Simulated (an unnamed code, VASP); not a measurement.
# One calculation of HgTe, two programs

```
Hg Te
1.0
     0.00000    3.03343    3.64012
     3.03343    0.00000    3.64012
     3.03343    3.03343    0.00000
Hg Te
1 1
Cartesian
  0.0000 0.0000 0.0000
  4.5501 4.5501 5.4602
```

Alike in both runs: task single point; functional r2SCAN; k mesh 14 × 14 × 14; occupations gaussian, width 0.15 eV; no spin polarisation.

```csv
,VASP,unnamed code
version,VASP 6.6.1,unnamed code
potentials or method,"VASP PAW PBE potentials, release 64 (Hg, Te)","scalar-relativistic, plane waves, PAW"
plane-wave cutoff (eV),520,500
valence electrons in the cell,18,36
```

The unnamed code gave:

* gap on the k mesh at the Fermi level (eV): none
* pressure (GPa): 2.2
* traceless stress, the component that is largest in VASP (GPa): -2.49

Question: Which values does VASP return?

Answer: gap on the k mesh at the Fermi level (eV): none; pressure (GPa): 2.3; traceless stress, the component that is largest in VASP (GPa): -2.50.

VASP's potentials were made for PBE, not for r2SCAN. A gap of «none» marks a metal or a gap that the smearing closes. The functional is the same, so the differences come from potentials, cutoffs and numerics. VASP's potentials hold 18 valence electrons a cell and the unnamed code's 36, so a difference there can come from the potentials and not from the codes.

Spin-orbit coupling is off throughout.

Cost of the runs:

|  | VASP | unnamed code |
| --- | --- | --- |
| wall time | not given | 117 s |
| run on | 1 core | 1 thread |
| processor | Intel Xeon Platinum 8259CL (Skylake/Cascade Lake) | Intel Xeon at 2.5 GHz (Skylake/Cascade Lake) |
| launch command | `mpirun -np 1 vasp_std > vasp.out` | `dft run input.yaml --threads 1 --pin off --max-ram 2560MiB --backend cpu --events-out ev --progress --plain --runs-dir out` |

Each time is that of a single run on a host shared with other jobs, which can slow it. A run may also have computed things that aren't shown. The unnamed code was a development build. These times show the scale of the cost.
